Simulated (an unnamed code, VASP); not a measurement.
# SiC5: VASP beside the unnamed code

File INCAR:

```
ALGO     = Normal         # electronic algorithm
EDIFF    = 1E-6           # SCF threshold, eV
EDIFFG   = -0.04          # ionic threshold
ENCUT    = 600            # plane-wave cutoff, eV
GGA      = PE             # functional
IBRION   = 2              # ionic algorithm
ISIF     = 3              # what is computed and relaxed
ISMEAR   = 0              # smearing method
LASPH    = T              # aspherical terms in the spheres
LCHARG   = F              # write CHGCAR
LREAL    = F              # projectors in reciprocal space
LWAVE    = F              # write WAVECAR
NELM     = 60             # most SCF steps
NSW      = 90             # ionic steps
PREC     = Accurate       # precision mode
SIGMA    = 0.1            # smearing width, eV
```

KPOINTS

```
k-points
0
Gamma
  6 6 4
```

Contents of POSCAR:

```
SiC5
1.0
    4.5911199300      0.0000000000      0.0000000000
   -2.2955599600      3.9760264900      0.0000000000
    0.0000000000      0.0000000000      4.3423270400
Si C
1 5
Direct
    0.0000000000      0.0000000000      0.5000000000
    0.0000000000      0.6666666700      0.0000000000
    0.6666666700      0.0000000000      0.0000000000
    0.3333333300      0.3333333300      0.0000000000
    0.3333333300      0.6666666700      0.5000000000
    0.6666666700      0.3333333300      0.5000000000
```

Input for the unnamed code:

```yaml
crystal:
  lattice:
    - [4.59111993, 0.0, 0.0]
    - [-2.29555996, 3.97602649, 0.0]
    - [0.0, 0.0, 4.34232704]
  atoms:
    - { symbol: Si, position: [0.0, 0.0, 0.5] }
    - { symbol: C, position: [0.0, 0.66666667, 0.0] }
    - { symbol: C, position: [0.66666667, 0.0, 0.0] }
    - { symbol: C, position: [0.33333333, 0.33333333, 0.0] }
    - { symbol: C, position: [0.33333333, 0.66666667, 0.5] }
    - { symbol: C, position: [0.66666667, 0.33333333, 0.5] }
basis:
  ecutwfc: 420
kpoints:
  mp_grid: { grid: [6, 6, 4] }
hamiltonian:
  xc: pbe
scf:
  occupations: { method: gaussian, width: 0.1 }
  lower_state_search: "off"
output:
  forces: true
  stress: true
  eigenvalues: true
relax:
  adjacent_minimum: "off"
  f_tol: 0.04
  max_steps: 70
  cell: { stress_tol: 0.4 }
```

Alike in both runs: task relaxation of cell and atoms; functional PBE; k mesh 6 × 6 × 4; occupations gaussian, width 0.1 eV; no spin polarisation.

|  | VASP | unnamed code |
| --- | --- | --- |
| version | VASP 6.6.1 | unnamed code |
| potentials or method | VASP PAW PBE potentials, release 64 (Si, C), cutoff 600 eV | scalar-relativistic, plane waves, PAW |
| valence electrons in the cell | 24 | 24 |

VASP gave:

| Item | Value |
| --- | --- |
| gap on the k mesh at the Fermi level, each at its own relaxed structure (eV) | none |
| relaxed volume (Å³/atom) | 11.06 |
| relaxed cell length with the largest relative difference (Å) | 5.972 |

**Question.** What did the unnamed code give for the same quantities?

**Answer.** gap on the k mesh at the Fermi level, each at its own relaxed structure (eV): none; relaxed volume (Å³/atom): 13.39; relaxed cell length with the largest relative difference (Å): 7.223.

A gap of «none» marks a metal or a gap that the smearing closes. One of these differences is far larger than is usual between the two programs; its cause wasn't traced.

The k mesh is coarse, so the values compare programs but aren't converged. Noted on VASP's run: the volume moved by over 15 %.

Time and hardware:

- unnamed code: 236 s of wall time on 1 thread of an Intel Xeon at 2.5 GHz (Skylake/Cascade Lake), started by `dft run input.yaml --threads 1 --pin off --max-ram 2560MiB --backend cpu --events-out ev --progress --plain --runs-dir out`.

Each run was timed once on a host shared with other jobs, which can slow it. The unnamed code's time covers its whole relaxation, of 33 steps. The unnamed code was a development build. These times show the scale of the cost.
